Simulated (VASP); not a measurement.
ZnO: single point with PBE

The system is ZnO.

```
Zn O
1.0
     3.24652    0.00000    0.00000
    -1.62326    2.81156    0.00000
     0.00000    0.00000    5.23968
Zn O
2 2
Direct
  0.33333 0.66667 0.81046
  0.66667 0.33333 0.31046
  0.66667 0.33333 0.68955
  0.33333 0.66667 0.18955
```

* Program: VASP 6.6.1
* Task: single point
* Functional: PBE
* Potentials or basis: VASP PAW PBE potentials, release 64 (Zn, O_h)
* Cutoff: 1340 eV
* k mesh: 9 × 9 × 6
* Occupations: gaussian, width 0.02 eV
* Spin: no spin polarisation
* Dipole correction: no
* Further INCAR settings: ALGO = Normal; EDIFF = 1e-06; NBANDS = 26

```json
{"Pressure": "5.1 GPa", "Band gap on the k mesh": "0.78 eV"}
```

Forces on the atoms (eV/Å):
```
Zn   0.000  0.000  0.003
Zn   0.000  0.000  0.003
O    0.000  0.000 -0.003
O    0.000  0.000 -0.003
```

Levels at points of the mesh, in eV from the valence-band top:
| k point | band 14 | band 15 | band 16 | band 17 | band 18 | band 19 | band 20 | band 21 | band 22 | band 23 |
| --- | --- | --- | --- | --- | --- | --- | --- | --- | --- | --- |
| (0.00, 0.00, 0.00) | -0.79 | -0.79 | -0.09 | 0.00 | 0.00 | 0.78 | 5.21 | 8.17 | 12.89 | 12.89 |
| (0.00, 0.00, 0.50) | -2.25 | -0.39 | -0.39 | -0.39 | -0.39 | 3.44 | 3.44 | 10.04 | 10.04 | 13.18 |

Wall time 3 min on 1 thread of Intel(R) Xeon(R) Platinum 8488C (Sapphire Rapids) (shared host), peak memory 0.44 GiB.

Caveat: the cell stands under pressure; semilocal functionals underestimate gaps, and a narrow one can read as zero.
